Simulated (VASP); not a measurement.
Set up this calculation in VASP 6.6.1, as the native input.

```yaml
Task: single point
Functional: PBE
Potentials_or_basis: VASP PAW PBE potentials, release 64 (Li_sv, H)
Cutoff: 750 eV
k_mesh: 8 × 8 × 8
Occupations: gaussian, width 0.1 eV
Spin: no spin polarisation
Dipole_correction: no
Further_INCAR_settings: ALGO = Normal; EDIFF = 1e-06; NBANDS = 9
```

The structure of LiH lies in POSCAR:

```
LiH
1.0
    0.0000000000      2.0086193900      2.0086193900
    2.0086193900      0.0000000000      2.0086193900
    2.0086193900      2.0086193900      0.0000000000
Li H
1 1
Direct
    0.0000000000      0.0000000000      0.0000000000
    0.5000000000      0.5000000000      0.5000000000
```

One way to write it, as run:

INCAR

```
SYSTEM = LiH
PREC     = Accurate       ! precision mode
ENCUT    = 750            ! plane-wave cutoff, eV
EDIFF    = 1E-6           ! SCF threshold, eV
ISMEAR   = 0              ! smearing method
SIGMA    = 0.1            ! smearing width, eV
LREAL    = .False.        ! projectors in reciprocal space
LASPH    = .True.         ! aspherical terms in the spheres
NELM     = 120            ! most SCF steps
ALGO     = Normal         ! electronic algorithm
ISIF     = 2              ! what is computed and relaxed
LWAVE    = .False.        ! write WAVECAR
LCHARG   = .False.        ! write CHGCAR
GGA      = PE             ! functional
NBANDS   = 9              ! bands
GGA_COMPAT= .False.
```

KPOINTS

```
regular mesh
0
Gamma
  8 8 8
  0 0 0
```

Potentials or basis: VASP PAW PBE potentials, release 64 (Li_sv, H).

Command:

```console
$ cat potpaw_PBE.64/Li_sv/POTCAR potpaw_PBE.64/H/POTCAR > POTCAR
$ mpirun -np 1 vasp_std > vasp.out
```

Results of the run:

* Pressure: -0.5 GPa
* Band gap on the k mesh: 2.99 eV

It took 6.5 s on 1 thread of Intel(R) Xeon(R) Processor (Emerald Rapids), on a shared host, peak memory 0.14 GiB.
